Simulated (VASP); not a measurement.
# In2SiS5 (C2) in VASP: single point with PBE

Aim: the single point of In2SiS5 with PBE.

Everything below comes from runs of VASP 6.6.1. Logs are shortened: lines on timing, memory, paths and dates and some standing lists are left out, and cuts for length are marked.

## 1. The cell of the first run

Symmetry: C2, No. 5, monoclinic system. The conventional cell has a = 11.407 Å, b = 5.416 Å, c = 8.232 Å, α = 90.00°, β = 131.88°, γ = 90.00°. Within 3.2 Å of In (site symmetry 1) lie 4 S at 2.40 to 2.58 Å. Si (site symmetry 2) has 4 S at 2.09 to 2.20 Å within 2.8 Å. Within 2.8 Å of S (site symmetry 1) lie 1 Si at 2.09 Å and 1 In at 2.45 Å. Within 3.2 Å of S (site symmetry 2) lie 2 In at 2.40 Å. S (site symmetry 1) has 1 Si at 2.20 Å and 2 In at 2.53 to 2.58 Å within 2.9 Å.

## 2. Single point, PBE (23.67 Å³/atom)

Input file INCAR:

```
PREC = Accurate ; ENCUT = 500
EDIFF = 1E-6 ; ISMEAR = 0
SIGMA = 0.02 ; LREAL = F
LASPH = T ; NELM = 120
ALGO = Normal ; ISIF = 2
LWAVE = F ; LCHARG = F
GGA = PE ; NBANDS = 40
GGA_COMPAT = F
```

Input file KPOINTS:

```
Automatic mesh
0
Gamma
  6 6 4
```

Input file POSCAR:

```
In2SiS5
1.0
    5.7020059785     -2.7078731516     -0.1382423840
    5.7020059785      2.7078731516     -0.1382423840
   -5.3452506972      0.0000000000      6.2605192634
In Si S
2 1 5
Direct
    0.4325150861      0.4088728954      0.2178525063
    0.5911271046      0.5674849139      0.7821474937
    0.0153487667      0.9846512333      0.0000000000
    0.0947931744      0.6888675645      0.7077917636
    0.3111324355      0.9052068256      0.2922082364
    0.7944091920      0.2055908080      0.5000000000
    0.9461830896      0.4355088489      0.1209864006
    0.5644911511      0.0538169104      0.8790135994
```

Potentials or basis: VASP PAW PBE potentials, release 64 (In_d, Si, S).

Command:

```bash
$ cat potpaw_PBE.64/In_d/POTCAR potpaw_PBE.64/Si/POTCAR potpaw_PBE.64/S/POTCAR > POTCAR
$ mpirun -np 1 vasp_std > vasp.out
```

OUTCAR:

```text
PREC = Accurate
   ENCUT = 500
   EDIFF = 1E-6
   ISMEAR = 0
   LREAL = F
   LASPH = T
   NELM = 120
   ISIF = 2
   GGA = PE

 ion  position               nearest neighbor table
   1  0.433  0.409  0.218-   6 2.40   5 2.45   8 2.53   7 2.58   2 3.69
   2  0.591  0.567  0.782-   6 2.40   4 2.45   7 2.53   8 2.58   1 3.69
   3  0.015  0.985  0.000-   4 2.09   5 2.09   7 2.20   8 2.20
   4  0.095  0.689  0.708-   3 2.09   2 2.45
   5  0.311  0.905  0.292-   3 2.09   1 2.45
   6  0.794  0.206  0.500-   1 2.40   2 2.40
   7  0.946  0.436  0.121-   3 2.20   2 2.53   1 2.58
   8  0.564  0.054  0.879-   3 2.20   1 2.53   2 2.58

  LATTYP: Found a base centered monoclinic cell.
 ALAT       =    11.4073630845
 B/A-ratio  =     0.4747588258
 C/A-ratio  =     0.7216390742
 COS(beta)  =    -0.6675680054

  Lattice vectors:

 A1 = (   5.7020059785,  -2.7078731516,  -0.1382423840)
 A2 = (   5.7020059785,   2.7078731516,  -0.1382423840)
 A3 = (  -5.3452506972,   0.0000000000,   6.2605192634)

Analysis of symmetry for initial positions (statically):
=====================================================================
 Subroutine PRICEL returns:
 Original cell was already a primitive cell.

 Routine SETGRP: Setting up the symmetry group for a
 base centered monoclinic supercell.

 Subroutine GETGRP returns: Found  2 space group operations
 (whereof  2 operations were pure point group operations)
 out of a pool of  4 trial point group operations.

The static configuration has the point symmetry C_2 .

Analysis of symmetry for dynamics (positions and initial velocities):
=====================================================================
 Subroutine PRICEL returns:
 Original cell was already a primitive cell.

 Routine SETGRP: Setting up the symmetry group for a
 base centered monoclinic supercell.

 Subroutine GETGRP returns: Found  2 space group operations
 (whereof  2 operations were pure point group operations)
 out of a pool of  4 trial point group operations.

The dynamic configuration has the point symmetry C_2 .

 Subroutine INISYM returns: Found  2 space group operations
 (whereof  2 operations are pure point group operations),
 and found     1 'primitive' translations

----------------------------------------------------------------------------------------

                                     Primitive cell

  volume of cell :     189.3268

  direct lattice vectors                    reciprocal lattice vectors
     5.702005978 -2.707873152 -0.138242384     0.089541961 -0.184646759  0.076451203
     5.702005978  2.707873152 -0.138242384     0.089541961  0.184646759  0.076451203
    -5.345250697  0.000000000  6.260519263     0.003954462  0.000000000  0.163107492

  length of vectors
     6.313838780  6.313838780  8.231998935     0.218990810  0.218990810  0.163155422

  position of ions in fractional coordinates (direct lattice)
     0.432515086  0.408872895  0.217852506
     0.591127105  0.567484914  0.782147494
     0.015348767  0.984651233  0.000000000
     0.094793174  0.688867565  0.707791764
     0.311132435  0.905206826  0.292208236
     0.794409192  0.205590808  0.500000000
     0.946183090  0.435508849  0.120986401
     0.564491151  0.053816910  0.879013599

  ion indices of the primitive-cell ions
   primitive index   ion index
                 1           1
                 2           2
                 3           3
                 4           4
                 5           5
                 6           6
                 7           7
                 8           8

----------------------------------------------------------------------------------------

 KPOINTS: Automatic mesh

Automatic generation of k-mesh.
 Grid dimensions read from file:
 generate k-points for:    6    6    4

 Generating k-lattice:

  Cartesian coordinates                     Fractional coordinates (reciprocal lattice)
     0.014923660 -0.030774460  0.012741867     0.166666667  0.000000000  0.000000000
     0.014923660  0.030774460  0.012741867     0.000000000  0.166666667  0.000000000
     0.000988616  0.000000000  0.040776873     0.000000000  0.000000000  0.250000000

  Length of vectors
     0.036498468  0.036498468  0.040788855

  Shift w.r.t. Gamma in fractional coordinates (k-lattice)
     0.000000000  0.000000000  0.000000000

 Subroutine IBZKPT returns following result:
 ===========================================

 Found     47 irreducible k-points:

 Following reciprocal coordinates:
            Coordinates               Weight
  0.000000  0.000000  0.000000      1.000000
  0.166667  0.000000  0.000000      4.000000
  0.333333  0.000000  0.000000      4.000000
  0.500000  0.000000  0.000000      2.000000
  0.166667  0.166667 -0.000000      2.000000
  0.333333  0.166667  0.000000      4.000000
[... 16 lines left out ...]
 -0.333333  0.166667  0.250000      4.000000
 -0.166667  0.166667  0.250000      4.000000
 [... further k-points ...]
   k-points           NKPTS =     47   k-points in BZ     NKDIM =     47   number of bands    NBANDS=     40
   number of dos      NEDOS =    301   number of ions     NIONS =      8
   total plane-waves  NPLWV = 138240
   dimension x,y,z NGX =    48 NGY =   48 NGZ =   60
   dimension x,y,z NGXF=    96 NGYF=   96 NGZF=  120
   ions per type =               2   1   5
   NGX,Y,Z   is equivalent  to a cutoff of  12.64, 12.64, 12.12 a.u.
   NGXF,Y,Z  is equivalent  to a cutoff of  25.28, 25.28, 24.23 a.u.
 SYSTEM =  unknown system
   PREC   = accura    normal or accurate (medium, high low for compatibility)
   ISTART =      0    job   : 0-new  1-cont  2-samecut
   ICHARG =      2    charge: 1-file 2-atom 10-const
   ISPIN  =      1    spin polarized calculation?
   LNONCOLLINEAR =      F non collinear calculations
   LSORBIT =      F    spin-orbit coupling
   LASPH  =      T    aspherical Exc in radial PAW
   ENCUT  =  500.0 eV  36.75 Ry    6.06 a.u.  11.51 11.51 15.01*2*pi/ulx,y,z
   NELM   =    120;   NELMIN=  2; NELMDL= -5     # of ELM steps
   EDIFF  = 0.1E-05   stopping-criterion for ELM
   LREAL  =      F    real-space projection
[... 7 lines left out ...]
   TEBEG  =    0.0;   TEEND  =   0.0 temperature during run
   PSTRESS=    0.0 pullay stress
   NELECT =      60.0000    total number of electrons
   NUPDOWN=      -1.0000    fix difference up-down
   EMIN   =  10.00;   EMAX   =-10.00  energy-range for DOS
   EFERMI =   0.00;   METHOD = LEGACY
   ISMEAR =     0;   SIGMA  =   0.02  broadening in eV -4-tet -1-fermi 0-gaus
   EFERMI_NEDOS =   21; number of points for ismear=-14 and -15
   IALGO  =     38    algorithm
   IMIX   =      4    mixing-type and parameters
     AMIX     =   0.40;   BMIX     =  1.00
     AMIX_MAG =   1.60;   BMIX_MAG =  1.00
  volume/ion in A,a.u.               =      23.67       159.71
  Fermi-wavevector in a.u.,A,eV,Ry     =   1.116147  2.109211 16.949909  1.245783
  Thomas-Fermi vector in A             =   2.252758
   LORBIT       =      0    0 simple, 1 ext, 2 COOP (PROOUT), +10 PAW based schemes
   GGA     = PE    functional components
   LHFCALC =     F    Hartree Fock is set to
   AEXX    =    0.0000 exact exchange contribution
   IVDW    =     0    specifies the selected vdW correction
   LEPSILON=     F    determine dielectric tensor
   LRPA    =     F    only Hartree local field effects (RPA)
 non-spin polarized calculation
 Gauss-broadening in eV      SIGMA  =   0.02
  energy-cutoff  :      500.00
  volume of cell :      189.33
 maximum number of plane-waves:      4820
 NGX is ok and might be reduce to    48

 number of electron      60.0000006 magnetization

 Free energy of the ion-electron system (eV)
  ---------------------------------------------------
  ext. energy  EPLUGINS =         0.00000000
  ---------------------------------------------------
  free energy    TOTEN  =       -35.38711728 eV

  energy without entropy =      -35.38711728  energy(sigma->0) =      -35.38711728

 E-fermi :   4.1496     XC(G=0):  -9.1093

 val. band max:        4.0298106108   @ k =   0.0000   0.0000   0.0000
 cond. band min:       5.6511592692   @ k =   0.0000   0.0000   0.0000
 fundamental gap:      1.6213486584
 Fermi energy:         4.1496223461

 k-point     1 :       0.0000    0.0000    0.0000
  band No.  band energies     occupation
      1     -10.5684      2.00000
      2     -10.5246      2.00000
      3     -10.4045      2.00000
      4     -10.3461      2.00000
      5     -10.2346      2.00000
      6     -10.2024      2.00000
[... 32 lines left out ...]
     39       9.7459      0.00000
     40      10.2250      0.00000

 k-point     2 :       0.1667    0.0000    0.0000
  band No.  band energies     occupation
      1     -10.5935      2.00000
      2     -10.5194      2.00000
      3     -10.4323      2.00000
      4     -10.3488      2.00000
      5     -10.2582      2.00000
      6     -10.2041      2.00000
[... 32 lines left out ...]
     39       9.9153      0.00000
     40      10.4051      0.00000

 k-point     3 :       0.3333    0.0000    0.0000
  band No.  band energies     occupation
      1     -10.6377      2.00000
      2     -10.5141      2.00000
      3     -10.4473      2.00000
      4     -10.3474      2.00000
      5     -10.2838      2.00000
      6     -10.2014      2.00000
[... 32 lines left out ...]
     39       9.8009      0.00000
     40      10.2902      0.00000

 k-point     4 :       0.5000    0.0000    0.0000
  band No.  band energies     occupation
      1     -10.6562      2.00000
      2     -10.5153      2.00000
      3     -10.4449      2.00000
      4     -10.3422      2.00000
      5     -10.2998      2.00000
      6     -10.1994      2.00000
[... 32 lines left out ...]
     39       9.6387      0.00000
     40       9.9022      0.00000
[... 772 lines left out ...]
     39      10.1944      0.00000
     40      10.2868      0.00000

 k-point    23 :      -0.3333    0.1667    0.2500
  band No.  band energies     occupation
      1     -10.6555      2.00000
      2     -10.5134      2.00000
      3     -10.4481      2.00000
      4     -10.3310      2.00000
      5     -10.3116      2.00000
      6     -10.1990      2.00000
[... 32 lines left out ...]
     39       9.8835      0.00000
     40      10.2199      0.00000

 k-point    24 :      -0.1667    0.1667    0.2500
  band No.  band energies     occupation
      1     -10.6130      2.00000
      2     -10.5244      2.00000
      3     -10.4550      2.00000
      4     -10.3443      2.00000
      5     -10.2984      2.00000
      6     -10.2014      2.00000
[... 32 lines left out ...]
     39       9.7130      0.00000
     40      10.4572      0.00000

 [... further k-points ...]

------------------------ aborting loop because EDIFF is reached ----------------------------------------

  FORCE on cell =-STRESS in cart. coord.  units (eV):
  Direction    XX          YY          ZZ          XY          YZ          ZX
  --------------------------------------------------------------------------------------
  -------------------------------------------------------------------------------------
  Total        3.1480846      3.0535458      3.0726580      0.0000000      0.0000000     -0.0131664
  in kB       26.6406554     25.8406211     26.0023580      0.0000000      0.0000000     -0.1114205
  external PRESSURE =      26.1612115 kB  Pullay stress =       0.0000000 kB

 VOLUME and BASIS-vectors are now :
 -----------------------------------------------------------------------------
  energy-cutoff  :      500.00
  volume of cell :      189.33
      direct lattice vectors                 reciprocal lattice vectors
     5.702005978 -2.707873152 -0.138242384     0.089541961 -0.184646759  0.076451203
     5.702005978  2.707873152 -0.138242384     0.089541961  0.184646759  0.076451203
    -5.345250697  0.000000000  6.260519263     0.003954462  0.000000000  0.163107492

 POSITION                                       TOTAL-FORCE (eV/Angst)
 -----------------------------------------------------------------------------------
      3.63312     -0.06402      1.24755         0.003353     -0.009534      0.015477
      2.42564     -0.06402      4.73648        -0.003353     -0.009534     -0.015477
      5.70201      2.62475     -0.13824         0.000000      0.002631      0.000000
      0.68511      1.60868      4.32281         0.000032      0.015885      0.036124
      5.37365      1.60868      1.66123        -0.000032      0.015885     -0.036124
      3.02938     -1.59445      2.99202         0.000000      0.017515      0.000000
      7.23171     -1.38284      0.56643        -0.021208     -0.016423     -0.012578
     -1.17295     -1.38284      5.41761         0.021208     -0.016423      0.012578
 -----------------------------------------------------------------------------------
    total drift:                               -0.000000      0.000424      0.000000

  FREE ENERGIE OF THE ION-ELECTRON SYSTEM (eV)
  ---------------------------------------------------
  free  energy   TOTEN  =       -35.3871172774 eV

  energy  without entropy=      -35.3871172774  energy(sigma->0) =      -35.38711728
```

It took 6.9 min on 1 thread of Oxide Virtual Turin-like, shared host; peak memory 0.48 GiB.

What came out:

```
Free energy            : -35.3871 eV
Pressure               : 2.6 GPa
Largest force          : 0.039 eV/Å
Band gap on the k mesh : 1.62 eV
```

Forces in eV/Å, atoms in the order of the input:
```
In   0.003 -0.010  0.015
In  -0.003 -0.010 -0.015
Si   0.000  0.003  0.000
S    0.000  0.016  0.036
S    0.000  0.016 -0.036
S    0.000  0.018  0.000
S   -0.021 -0.016 -0.013
S    0.021 -0.016  0.013
```

Levels at points of the mesh, in eV from the valence-band top:
```
           k point  band 27  band 28  band 29  band 30  band 31  band 32  band 33  band 34
(0.00, 0.00, 0.00)    -1.85    -0.99    -0.66     0.00     1.62     3.74     3.76     4.11
(0.50, 0.00, 0.00)    -1.51    -1.09    -0.78    -0.02     2.25     3.14     3.53     4.33
(0.50, 0.50, 0.00)    -1.88    -1.12    -1.03    -0.49     2.15     2.65     3.33     3.46
(0.00, 0.00, 0.50)    -1.68    -1.62    -0.84    -0.11     2.19     2.77     3.33     3.73
(0.50, 0.00, 0.50)    -1.36    -1.20    -0.57    -0.31     2.12     3.45     3.59     4.26
(0.50, 0.50, 0.50)    -1.41    -1.14    -0.91    -0.61     2.36     2.56     3.11     3.47
```

Caveat: spin-orbit coupling is left out, which moves the levels of the heavy elements. A k mesh can miss the band edges.
